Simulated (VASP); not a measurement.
# RhCl4 (Pm-3m) in VASP: further runs

The runs below take RhCl4 through single point, with PBE.

All numbers are computed with VASP 6.6.1; they aren't measurements. Logs are shortened: lines on timing, memory, paths and dates and some standing lists are left out, and cuts for length are marked.

### Step 1. The cell of the first run

Symmetry: Pm-3m, No. 221, cubic system. Conventional cell: a = 5.081 Å, b = 5.081 Å, c = 5.081 Å, α = 90.00°, β = 90.00°, γ = 90.00°. Rh (site symmetry m-3m) has 20 Cl at 3.59 to 4.40 Å within 4.7 Å. Cl (site symmetry 4/mmm) has 2 Cl at 2.54 Å within 3.4 Å. Within 3.4 Å of Cl (site symmetry m-3m) lie 6 Cl at 2.54 Å.

The cell was generated, and may not be a known phase.

### Step 2. Single point, PBE, collinear spin, ferromagnetic start

INCAR reads:

```
SYSTEM = RhCl4
  ALGO = Normal
  EDIFF = 1E-6
  ENCUT = 500
  GGA = PE
  GGA_COMPAT = .False.
  ISIF = 2
  ISMEAR = 0
  ISPIN = 2
  LASPH = .True.
  LCHARG = .True.
  LELF = .True.
  LMAXMIX = 4
  LORBIT = 11
  LREAL = .False.
  LVHAR = .True.
  LWAVE = .False.
  MAGMOM = 1 0 0 0 0
  NBANDS = 34
  NELM = 200
  PREC = Accurate
  SIGMA = 0.15
```

KPOINTS reads:

```
k-points
0
Gamma
  3 3 3
  0 0 0
```

POSCAR reads:

```
RhCl4
1.0
    5.0805809834      0.0000000000      0.0000000000
    0.0000000000      5.0805809834      0.0000000000
    0.0000000000      0.0000000000      5.0805809834
Rh Cl
1 4
Direct
    0.0000000000      0.0000000000      0.0000000000
    0.0000000000      0.5000000000      0.5000000000
    0.5000000000      0.0000000000      0.5000000000
    0.5000000000      0.5000000000      0.0000000000
    0.5000000000      0.5000000000      0.5000000000
```

Potentials or basis: VASP PAW PBE potentials, release 64 (Rh_pv, Cl).

Launch:

```sh
> cat potpaw_PBE.64/Rh_pv/POTCAR potpaw_PBE.64/Cl/POTCAR > POTCAR
> mpirun -np 1 vasp_std > vasp.out
```

OUTCAR:

```text
SYSTEM = RhCl4
   EDIFF = 1E-6
   ENCUT = 500
   GGA = PE
   ISIF = 2
   ISMEAR = 0
   ISPIN = 2
   LASPH = .True.
   LORBIT = 11
   LREAL = .False.
   NELM = 200
   PREC = Accurate

 ion  position               nearest neighbor table
   1  0.000  0.000  0.000-
   2  0.000  0.500  0.500-   5 2.54   5 2.54
   3  0.500  0.000  0.500-   5 2.54   5 2.54
   4  0.500  0.500  0.000-   5 2.54   5 2.54
   5  0.500  0.500  0.500-   2 2.54   3 2.54   4 2.54   4 2.54   3 2.54   2 2.54

  LATTYP: Found a simple cubic cell.
 ALAT       =     5.0805809834

  Lattice vectors:

 A1 = (   5.0805809834,   0.0000000000,   0.0000000000)
 A2 = (   0.0000000000,   5.0805809834,   0.0000000000)
 A3 = (   0.0000000000,   0.0000000000,   5.0805809834)

Analysis of symmetry for initial positions (statically):
=====================================================================
 Subroutine PRICEL returns:
 Original cell was already a primitive cell.

 Routine SETGRP: Setting up the symmetry group for a
 simple cubic supercell.

 Subroutine GETGRP returns: Found 48 space group operations
 (whereof 48 operations were pure point group operations)
 out of a pool of 48 trial point group operations.

The static configuration has the point symmetry O_h .

Analysis of symmetry for dynamics (positions and initial velocities):
=====================================================================
 Subroutine PRICEL returns:
 Original cell was already a primitive cell.

 Routine SETGRP: Setting up the symmetry group for a
 simple cubic supercell.

 Subroutine GETGRP returns: Found 48 space group operations
 (whereof 48 operations were pure point group operations)
 out of a pool of 48 trial point group operations.

The dynamic configuration has the point symmetry O_h .

Analysis of structural, dynamic, and magnetic symmetry:
=====================================================================
 Subroutine PRICEL returns:
 Original cell was already a primitive cell.

 Routine SETGRP: Setting up the symmetry group for a
 simple cubic supercell.

 Subroutine GETGRP returns: Found 48 space group operations
 (whereof 48 operations were pure point group operations)
 out of a pool of 48 trial point group operations.

The overall configuration has the point symmetry O_h .

 Subroutine INISYM returns: Found 48 space group operations
 (whereof 48 operations are pure point group operations),
 and found     1 'primitive' translations

----------------------------------------------------------------------------------------

                                     Primitive cell

  volume of cell :     131.1415

  direct lattice vectors                    reciprocal lattice vectors
     5.080580983  0.000000000  0.000000000     0.196827883  0.000000000  0.000000000
     0.000000000  5.080580983  0.000000000     0.000000000  0.196827883  0.000000000
     0.000000000  0.000000000  5.080580983     0.000000000  0.000000000  0.196827883

  length of vectors
     5.080580983  5.080580983  5.080580983     0.196827883  0.196827883  0.196827883

  position of ions in fractional coordinates (direct lattice)
     0.000000000  0.000000000  0.000000000
     0.000000000  0.500000000  0.500000000
     0.500000000  0.000000000  0.500000000
     0.500000000  0.500000000  0.000000000
     0.500000000  0.500000000  0.500000000

  ion indices of the primitive-cell ions
   primitive index   ion index
                 1           1
                 2           2
                 3           3
                 4           4
                 5           5

----------------------------------------------------------------------------------------

 KPOINTS: k-points

Automatic generation of k-mesh.
 Grid dimensions read from file:
 generate k-points for:    3    3    3

 Generating k-lattice:

  Cartesian coordinates                     Fractional coordinates (reciprocal lattice)
     0.065609294  0.000000000  0.000000000     0.333333333  0.000000000  0.000000000
     0.000000000  0.065609294  0.000000000     0.000000000  0.333333333  0.000000000
     0.000000000  0.000000000  0.065609294     0.000000000  0.000000000  0.333333333

  Length of vectors
     0.065609294  0.065609294  0.065609294

  Shift w.r.t. Gamma in fractional coordinates (k-lattice)
     0.000000000  0.000000000  0.000000000

 Subroutine IBZKPT returns following result:
 ===========================================

 Found      4 irreducible k-points:

 Following reciprocal coordinates:
            Coordinates               Weight
  0.000000  0.000000  0.000000      1.000000
  0.333333  0.000000  0.000000      6.000000
  0.333333  0.333333  0.000000     12.000000
  0.333333  0.333333  0.333333      8.000000
   k-points           NKPTS =      4   k-points in BZ     NKDIM =      4   number of bands    NBANDS=     34
   number of dos      NEDOS =    301   number of ions     NIONS =      5
   total plane-waves  NPLWV =  64000
   dimension x,y,z NGX =    40 NGY =   40 NGZ =   40
   dimension x,y,z NGXF=    80 NGYF=   80 NGZF=   80
   ions per type =               1   4
   NGX,Y,Z   is equivalent  to a cutoff of  13.09, 13.09, 13.09 a.u.
   NGXF,Y,Z  is equivalent  to a cutoff of  26.18, 26.18, 26.18 a.u.
 SYSTEM =  RhCl4
   PREC   = accura    normal or accurate (medium, high low for compatibility)
   ISTART =      0    job   : 0-new  1-cont  2-samecut
   ICHARG =      2    charge: 1-file 2-atom 10-const
   ISPIN  =      2    spin polarized calculation?
   LNONCOLLINEAR =      F non collinear calculations
   LSORBIT =      F    spin-orbit coupling
   LASPH  =      T    aspherical Exc in radial PAW
   ENCUT  =  500.0 eV  36.75 Ry    6.06 a.u.   9.26  9.26  9.26*2*pi/ulx,y,z
   NELM   =    200;   NELMIN=  2; NELMDL= -5     # of ELM steps
   EDIFF  = 0.1E-05   stopping-criterion for ELM
   LREAL  =      F    real-space projection
   EDIFFG = 0.1E-04   stopping-criterion for IOM
   NSW    =      0    number of steps for IOM
   IBRION =     -1    ionic relax: 0-MD 1-quasi-New 2-CG
   NFREE  =      0    steps in history (QN), initial steepest desc. (CG)
   ISIF   =      2    stress and relaxation
   ISYM   =      2    0-nonsym 1-usesym 2-fastsym
   POTIM  = 0.5000    time-step for ionic-motion
   TEBEG  =    0.0;   TEEND  =   0.0 temperature during run
   PSTRESS=    0.0 pullay stress
   NELECT =      43.0000    total number of electrons
   NUPDOWN=      -1.0000    fix difference up-down
   EMIN   =  10.00;   EMAX   =-10.00  energy-range for DOS
   EFERMI =   0.00;   METHOD = LEGACY
   ISMEAR =     0;   SIGMA  =   0.15  broadening in eV -4-tet -1-fermi 0-gaus
   EFERMI_NEDOS =   21; number of points for ismear=-14 and -15
   IALGO  =     38    algorithm
   IMIX   =      4    mixing-type and parameters
     AMIX     =   0.40;   BMIX     =  1.00
     AMIX_MAG =   1.60;   BMIX_MAG =  1.00
  volume/ion in A,a.u.               =      26.23       177.00
  Fermi-wavevector in a.u.,A,eV,Ry     =   1.128888  2.133289 17.339109  1.274389
  Thomas-Fermi vector in A             =   2.265580
   LORBIT       =     11    0 simple, 1 ext, 2 COOP (PROOUT), +10 PAW based schemes
   GGA     = PE    functional components
   LHFCALC =     F    Hartree Fock is set to
   AEXX    =    0.0000 exact exchange contribution
   IVDW    =     0    specifies the selected vdW correction
   LEPSILON=     F    determine dielectric tensor
   LRPA    =     F    only Hartree local field effects (RPA)
 spin polarized calculation
 Gauss-broadening in eV      SIGMA  =   0.15
  energy-cutoff  :      500.00
  volume of cell :      131.14
 maximum number of plane-waves:      3354
 NGX is ok and might be reduce to    40
   NGX = 19   NGY = 19   NGZ = 19

 number of electron      43.0000016 magnetization       2.9858075

 Free energy of the ion-electron system (eV)
  ---------------------------------------------------
  ext. energy  EPLUGINS =         0.00000000
  ---------------------------------------------------
  free energy    TOTEN  =        -9.55200677 eV

  energy without entropy =       -9.46388335  energy(sigma->0) =       -9.50794506

 E-fermi :   1.4215     XC(G=0):  -8.6490

 val. band max:        1.3693186093   @ k =   0.3333   0.0000   0.0000
 cond. band min:       1.4233641618   @ k =   0.3333   0.0000   0.0000
 fundamental gap:      0.0540455526
 Fermi energy:         1.4215319830

 spin component 1

 k-point     1 :       0.0000    0.0000    0.0000
  band No.  band energies     occupation
      1     -44.8809      1.00000
      2     -44.8809      1.00000
      3     -44.8809      1.00000
      4     -15.1054      1.00000
      5     -12.3677      1.00000
      6     -12.3677      1.00000
[... 133 lines left out ...]
     32      12.3427      0.00000
     33      12.3427      0.00000
 Fermi energy:         1.4215319830

 spin component 2

 k-point     1 :       0.0000    0.0000    0.0000
  band No.  band energies     occupation
      1     -43.3737      1.00000
      2     -43.3737      1.00000
      3     -43.3737      1.00000
      4     -14.8228      1.00000
      5     -12.1491      1.00000
      6     -12.1491      1.00000
[... 133 lines left out ...]
     32      12.4676      0.00000
     33      12.4676      0.00000
 [bands above 33 left out]

------------------------ aborting loop because EDIFF is reached ----------------------------------------

  FORCE on cell =-STRESS in cart. coord.  units (eV):
  Direction    XX          YY          ZZ          XY          YZ          ZX
  --------------------------------------------------------------------------------------
  -------------------------------------------------------------------------------------
  Total        0.0111599      0.0111599      0.0111599      0.0000000      0.0000000      0.0000000
  in kB        0.1363420      0.1363420      0.1363420      0.0000000      0.0000000      0.0000000
  external PRESSURE =       0.1363420 kB  Pullay stress =       0.0000000 kB

 VOLUME and BASIS-vectors are now :
 -----------------------------------------------------------------------------
  energy-cutoff  :      500.00
  volume of cell :      131.14
      direct lattice vectors                 reciprocal lattice vectors
     5.080580983  0.000000000  0.000000000     0.196827883  0.000000000  0.000000000
     0.000000000  5.080580983  0.000000000     0.000000000  0.196827883  0.000000000
     0.000000000  0.000000000  5.080580983     0.000000000  0.000000000  0.196827883

 POSITION                                       TOTAL-FORCE (eV/Angst)
 -----------------------------------------------------------------------------------
      0.00000      0.00000      0.00000         0.000000      0.000000      0.000000
      0.00000      2.54029      2.54029         0.000000      0.000000      0.000000
      2.54029      0.00000      2.54029         0.000000      0.000000      0.000000
      2.54029      2.54029      0.00000         0.000000      0.000000      0.000000
      2.54029      2.54029      2.54029         0.000000      0.000000      0.000000
 -----------------------------------------------------------------------------------
    total drift:                                0.000000      0.000000     -0.000000

  FREE ENERGIE OF THE ION-ELECTRON SYSTEM (eV)
  ---------------------------------------------------
  free  energy   TOTEN  =        -9.5520067705 eV

  energy  without entropy=       -9.4638833484  energy(sigma->0) =       -9.50794506

 total charge

# of ion       s       p       d       tot
------------------------------------------
    1        0.062   5.999   7.138  13.198
    2        1.629   3.371   0.000   5.000
    3        1.629   3.371   0.000   5.000
    4        1.629   3.371   0.000   5.000
    5        1.666   3.212   0.000   4.878
--------------------------------------------------
tot          6.614  19.325   7.138  33.077

 magnetization (x)

# of ion       s       p       d       tot
------------------------------------------
    1        0.009   0.004   1.941   1.954
    2        0.006   0.156   0.000   0.162
    3        0.006   0.156   0.000   0.162
    4        0.006   0.156   0.000   0.162
    5        0.021   0.229   0.000   0.250
--------------------------------------------------
tot          0.048   0.701   1.941   2.691
```

Wall time 44 s (1 thread of Intel Xeon 8481C, shared host); peak memory 0.28 GiB.

Results:

| Quantity | Value |
| --- | --- |
| Free energy | -9.5520 eV |
| Pressure | 0.0 GPa |
| Band gap on the k mesh | zero (filled and empty bands overlap) |
| Net moment | 2.99 μB per cell |
| Site moments | Rh +1.95; Cl +0.16, +0.25 (each value once) μB |
| Valence electrons inside the program's atomic spheres | Rh 13.20; Cl 5.00, 4.88 (each value once) |

Caveat: the k points lie up to 0.41 Å⁻¹ apart, too coarse for converged energies and pressures of a metal.

(Part 1 of 2 ends here.)

The gap in the log of VASP goes by the Fermi energy; the results here count the filled bands.